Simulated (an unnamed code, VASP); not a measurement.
# One calculation of Ge, two programs

```
Ge
1.0
     4.04764    0.00000    0.00000
     0.00000    5.72422    0.00000
     0.00000    0.00000    3.94388
Ge
4
Direct
  0.00000 0.99829 0.00000
  0.50000 0.49829 0.50000
  0.00000 0.25171 0.50000
  0.50000 0.75171 0.00000
```

Alike in both runs: task single point; functional LDA; k mesh 10 × 8 × 10; occupations gaussian, width 0.1 eV; no spin polarisation.

|  | VASP | unnamed code |
| --- | --- | --- |
| version | VASP 6.6.1 | unnamed code |
| potentials or method | VASP PAW LDA potentials, release 64 (Ge_d) | scalar-relativistic, plane waves, PAW |
| plane-wave cutoff (eV) | 500 | 420 |
| valence electrons in the cell | 56 | 56 |

```csv
,VASP,unnamed code,unnamed code less VASP
gap on the k mesh at the Fermi level (eV),none,none,-
pressure (GPa),-1.8,-1.8,-0.09
"traceless stress, the component that is largest in VASP (GPa)",1.84,1.83,-0.004
```

LDA's correlation is that of Perdew and Zunger in VASP and of Perdew and Wang (1992) in the unnamed code. A gap of «none» marks a metal or a gap that the smearing closes.

Run times:

|  | VASP | unnamed code |
| --- | --- | --- |
| wall time | not given | 16 s |
| run on | 1 core | 4 threads |
| processor | virtual AMD Turin | Intel Xeon Platinum 8223CL (Skylake/Cascade Lake) |
| launch command | `mpirun -np 1 vasp_std > vasp.out` | `dft run input.yaml --threads 4 --pin off --max-ram 8192MiB --backend cpu --events-out ev --progress --plain --runs-dir out` |

Each run was timed once on a shared host, so it is rough. A time includes anything else that the run computed. The unnamed code was a development build. These times show the scale of the cost.
